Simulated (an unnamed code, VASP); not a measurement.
# KBr in VASP and in the unnamed code

```
K Br
1.0
     0.00000    3.29250    3.29250
     3.29250    0.00000    3.29250
     3.29250    3.29250    0.00000
K Br
1 1
Direct
  0.97722 0.02278 0.97722
  0.50000 0.50000 0.50000
```

Alike in both runs: task single point; functional PBE; k mesh 6 × 6 × 6; occupations gaussian, width 0.05 eV; no spin polarisation.

|  | VASP | unnamed code |
| --- | --- | --- |
| version | VASP 6.6.1 | unnamed code |
| potentials or method | VASP PAW PBE potentials, release 64 (K_sv, Br) | scalar-relativistic, plane waves, PAW |
| plane-wave cutoff (eV) | 520 | 420 |
| valence electrons in the cell | 16 | 16 |

```csv
,VASP,unnamed code,unnamed code less VASP
gap on the k mesh at the Fermi level (eV),4.46,4.46,+0.002
least direct gap on the mesh (eV),4.46,4.46,+0.002
pressure (GPa),1.0,1.0,-0.04
"traceless stress, the component that is largest in VASP (GPa)",0.33,0.33,-0.005
rms of the force components (eV/Å),0.119,0.117,-0.0018
```

Atom by atom the forces differ by 0.002 eV/Å (rms over components).

How long it took:

|  | VASP | unnamed code |
| --- | --- | --- |
| wall time | not given | 3.1 s |
| run on | 1 core | 1 thread |
| processor | Intel Xeon Platinum 8375C (Ice Lake) | not recorded |
| launch command | `mpirun -np 1 vasp_std > vasp.out` | `dft run input.yaml --threads 1 --pin off --max-ram 1228MiB --backend cpu --events-out ev --progress --plain --runs-dir out` |

Each time is that of a single run on a host shared with other jobs, which can slow it. A time includes anything else that the run computed. The unnamed code was a development build. These times show the scale of the cost.
